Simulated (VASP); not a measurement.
Ti3Si: single point with PBE

System: Ti3Si, a slab with vacuum.

```xyz
4
Lattice="2.9075 0.0000 0.0000 -1.4538 2.5180 0.0000 0.0000 0.0000 19.9935" Properties=species:S:1:pos:R:3 pbc="T T T"
Ti    1.4538    0.8393    4.0000
Ti    0.0000    1.6787    6.2468
Ti    0.0000    0.0000    8.4935
Si    0.7269    0.4197   10.8855
```

```json
{
 "Program": "VASP 6.6.1",
 "Task": "single point",
 "Functional": "PBE",
 "Potentials or basis": "VASP PAW PBE potentials, release 64 (Ti_sv, Si)",
 "Cutoff": "400 eV",
 "k mesh": "9 × 9 × 1",
 "Occupations": "gaussian, width 0.1 eV",
 "Spin": "no spin polarisation"
}
```

The largest force is 0.778 eV/Å. The band gap on the k mesh is zero (bands 20 and 21 overlap by 0.96 eV).

Forces on the atoms (eV/Å):
```
Ti  -0.008 -0.005  0.055
Ti   0.070  0.040 -0.421
Ti  -0.595 -0.343  0.365
Si   0.533  0.308  0.000
```

Levels at points of the mesh, in eV from the Fermi level:
| k point | band 16 | band 17 | band 18 | band 19 | band 20 | band 21 | band 22 | band 23 | band 24 | band 25 |
| --- | --- | --- | --- | --- | --- | --- | --- | --- | --- | --- |
| (0.00, 0.00, 0.00) | -3.14 | -1.92 | -0.11 | 0.67 | 0.70 | 0.71 | 0.85 | 0.86 | 0.86 | 1.03 |

It took 3.7 min on 1 thread of Intel Xeon 8481C, with other jobs on the host, peak memory 0.25 GiB.
